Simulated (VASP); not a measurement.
Set up this calculation in VASP 6.6.1, as the native input.

| Item | Value |
| --- | --- |
| Task | single point |
| Functional | PBE |
| Dispersion | D4 |
| Potentials or basis | VASP PAW PBE potentials, release 64 (Pt, Se) |
| Cutoff | 500 eV |
| k mesh | 8 × 8 × 6 |
| Occupations | gaussian, width 0.05 eV |
| Spin | no spin polarisation |
| Dipole correction | no |
| Further INCAR settings | ALGO = Normal; EDIFF = 1e-06; NBANDS = 18 |

The structure of PtSe2 lies in POSCAR:

```
PtSe2
1.0
    3.7652504231      0.0000000001      0.0000000000
   -1.8826252116      3.2608025180      0.0000000000
    0.0000000000      0.0000000000      4.7285313685
Pt Se
1 2
Direct
    0.0000000000      0.0000000000      0.0000000000
    0.3333333333      0.6666666667      0.2697946945
    0.6666666667      0.3333333333      0.7302053055
```

One way to write it, as run:

INCAR

```
SYSTEM = PtSe2
PREC = Accurate ; ENCUT = 500
EDIFF = 1E-6 ; ISMEAR = 0
SIGMA = 0.05 ; LREAL = .FALSE.
LASPH = .TRUE. ; NELM = 120
ALGO = Normal ; ISIF = 2
LWAVE = .FALSE. ; LCHARG = .FALSE.
GGA = PE ; IVDW = 13
NBANDS = 18 ; GGA_COMPAT = .FALSE.
```

KPOINTS

```
regular mesh
0
G
  8 8 6
  0 0 0
```

Potentials or basis: VASP PAW PBE potentials, release 64 (Pt, Se).

Command:

```sh
$ cat potpaw_PBE.64/Pt/POTCAR potpaw_PBE.64/Se/POTCAR > POTCAR
$ mpirun -np 1 vasp_std > vasp.out
```

It gave:

```
Pressure                   : 1.5 GPa
Largest force              : 0.006 eV/Å
Band gap on the k mesh     : zero (bands 11 and 12 overlap by 0.92 eV)
Dispersion energy per atom : -0.525 eV
```

Caveat: spin-orbit coupling is left out, which moves the levels of the heavy elements.

Wall time 44 s on 1 thread of Intel Xeon 8481C, on a shared host, peak memory 0.2 GiB.
